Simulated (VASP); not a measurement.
Set up this calculation in VASP 6.6.1, as the native input.

| Item | Value |
| --- | --- |
| Task | single point |
| Functional | PBEsol |
| Potentials or basis | VASP PAW PBE potentials, release 64 (Ge_d) |
| Cutoff | 520 eV |
| k mesh | 2 × 2 × 2, shifted |
| Occupations | fermi-dirac, width 0.1293 eV |
| Spin | no spin polarisation |
| Dipole correction | no |
| Further INCAR settings | LREAL = Auto; ALGO = Normal; EDIFF = 1e-06; NBANDS = 186 |

The structure of Ge lies in POSCAR:

```
Ge
1.0
    0.0000000000     -5.7141090057      5.1870250377
    4.9713426905      2.8570545029      5.1870250377
   -4.9713426905      2.8570545029      5.1870250377
Ge
24
Direct
    0.1666666667      0.4432608610      0.8900724723
    0.5000000000      0.7765941943      0.2234058057
    0.8333333333      0.1099275277      0.5567391390
    0.0000000000      0.7765941943      0.2234058057
    0.3333333333      0.1099275277      0.5567391390
    0.6666666667      0.4432608610      0.8900724723
    0.1666666667      0.8900724723      0.4432608610
    0.5000000000      0.2234058057      0.7765941943
    0.8333333333      0.5567391390      0.1099275277
    0.3333333333      0.5567391390      0.1099275277
    0.6666666667      0.8900724723      0.4432608610
    0.0000000000      0.2234058057      0.7765941943
    0.4851532461      0.7574146156      0.7574146156
    0.8184865795      0.0907479489      0.0907479489
    0.1518199128      0.4240812823      0.4240812823
    0.8481800872      0.5759187177      0.5759187177
    0.1815134205      0.9092520511      0.9092520511
    0.5148467539      0.2425853844      0.2425853844
    0.3481684054      0.5759070359      0.5759070359
    0.6815017387      0.9092403693      0.9092403693
    0.0148350721      0.2425737026      0.2425737026
    0.9851649279      0.7574262974      0.7574262974
    0.3184982613      0.0907596307      0.0907596307
    0.6518315946      0.4240929641      0.4240929641
```

One way to write it, as run:

INCAR

```
PREC = Accurate
ENCUT = 520
EDIFF = 1E-6
ISMEAR = -1
SIGMA = 0.1293
LREAL = Auto
LASPH = T
NELM = 60
ALGO = Normal
ISIF = 2
LWAVE = F
LCHARG = F
GGA = PS
NBANDS = 186
```

KPOINTS

```
Automatic mesh
0
Gamma
  2 2 2
  0.5 0.5 0.5
```

Potentials or basis: VASP PAW PBE potentials, release 64 (Ge_d).

Run with:

```bash
$ cat potpaw_PBE.64/Ge_d/POTCAR > POTCAR
$ mpirun -np 1 vasp_std > vasp.out
```

It gave:

| Property | Result |
| --- | --- |
| Pressure | -0.5 GPa |
| Largest force | 0.168 eV/Å |
| Band gap on the k mesh | zero (bands 168 and 169 overlap by 0.04 eV) |

Caveat: the k points lie up to 0.42 Å⁻¹ apart; semilocal functionals underestimate gaps, and a narrow one can read as zero; the PAW data sets were made with another functional, which shifts forces and pressure a little.

It took 13 min on 1 thread of Intel(R) Xeon(R) Processor (Emerald Rapids), with other jobs on the host, peak memory 0.58 GiB.
